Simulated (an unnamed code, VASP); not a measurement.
One calculation of Ti, two programs

```
CELL_PARAMETERS angstrom
2.90044 0.00000 0.00000
-1.45022 2.51185 0.00000
0.00000 0.00000 4.59099
ATOMIC_POSITIONS crystal
Ti 0.33333 0.66667 0.25000
Ti 0.66667 0.33333 0.75000
```

Alike in both runs: task single point; functional PBEsol; k mesh 24 × 24 × 12; occupations gaussian, width 0.1 eV; no spin polarisation.

|  | VASP | unnamed code |
| --- | --- | --- |
| version | VASP 6.6.1 | unnamed code |
| potentials or method | VASP PAW PBE potentials, release 64 (Ti_sv) | scalar-relativistic, plane waves, PAW |
| plane-wave cutoff (eV) | 520 | 420 |
| valence electrons in the cell | 24 | 24 |

|  | VASP | unnamed code | unnamed code less VASP |
| --- | --- | --- | --- |
| gap on the k mesh at the Fermi level (eV) | none | none | - |
| pressure (GPa) | -0.4 | 0.0 | +0.39 |

VASP's potentials were made for PBE, not for PBEsol. A gap of «none» marks a metal or a gap that the smearing closes. The functional is the same, so the differences come from potentials, cutoffs and numerics.

Time and hardware:

|  | VASP | unnamed code |
| --- | --- | --- |
| wall time | not given | 5.3 s |
| run on | 1 core | 1 thread |
| processor | Intel Xeon 8259CL | Intel Xeon 6975P-C (Granite Rapids) |
| launch command | `mpirun -np 1 vasp_std > vasp.out` | `dft run input.yaml --threads 1 --pin off --max-ram 2560MiB --backend cpu --events-out ev --progress --plain --runs-dir out` |

Each run was timed once on a host shared with other jobs, which can slow it. A time includes anything else that the run computed. The unnamed code was a development build. These times show the scale of the cost.
